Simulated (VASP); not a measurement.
Set up this calculation in VASP 6.6.1, as the native input.

| Property | Result |
| --- | --- |
| Task | single point |
| Functional | PBE |
| Potentials or basis | VASP PAW PBE potentials, release 64 (Ni) |
| Cutoff | 520 eV |
| k mesh | 24 × 24 × 24 |
| Occupations | gaussian, width 0.15 eV |
| Spin | no spin polarisation |
| Dipole correction | no |
| Further INCAR settings | ALGO = Normal; EDIFF = 1e-06; NBANDS = 11 |

The structure of Ni lies in POSCAR:

```
Ni
1.0
    0.0000000000      1.7936504678      1.7936504678
    1.7936504678      0.0000000000      1.7936504678
    1.7936504678      1.7936504678      0.0000000000
Ni
1
Direct
    0.0000000000      0.0000000000      0.0000000000
```

One way to write it, as run:

INCAR

```
ALGO = Normal
EDIFF = 1E-6
ENCUT = 520
GGA = PE
ISIF = 2
ISMEAR = 0
LASPH = True
LCHARG = True
LELF = True
LREAL = False
LVHAR = True
LWAVE = False
NBANDS = 11
NELM = 100
PREC = Accurate
SIGMA = 0.15
```

KPOINTS

```
k-points
0
Gamma
  24 24 24
```

Potentials or basis: VASP PAW PBE potentials, release 64 (Ni).

Launch:

```console
$ cat potpaw_PBE.64/Ni/POTCAR > POTCAR
$ mpirun -np 1 vasp_std > vasp.out
```

Results of the run:

* Pressure: -10.7 GPa
* Band gap on the k mesh: zero (band 5 reaches 8.52 eV, above the bottom of band 6 at 7.64 eV)

Caveat: the run has no spin polarisation.

Run time: 33 s on 1 thread of AMD EPYC 9R45 96-Core Processor (Zen 5) (shared host), peak memory 0.14 GiB.
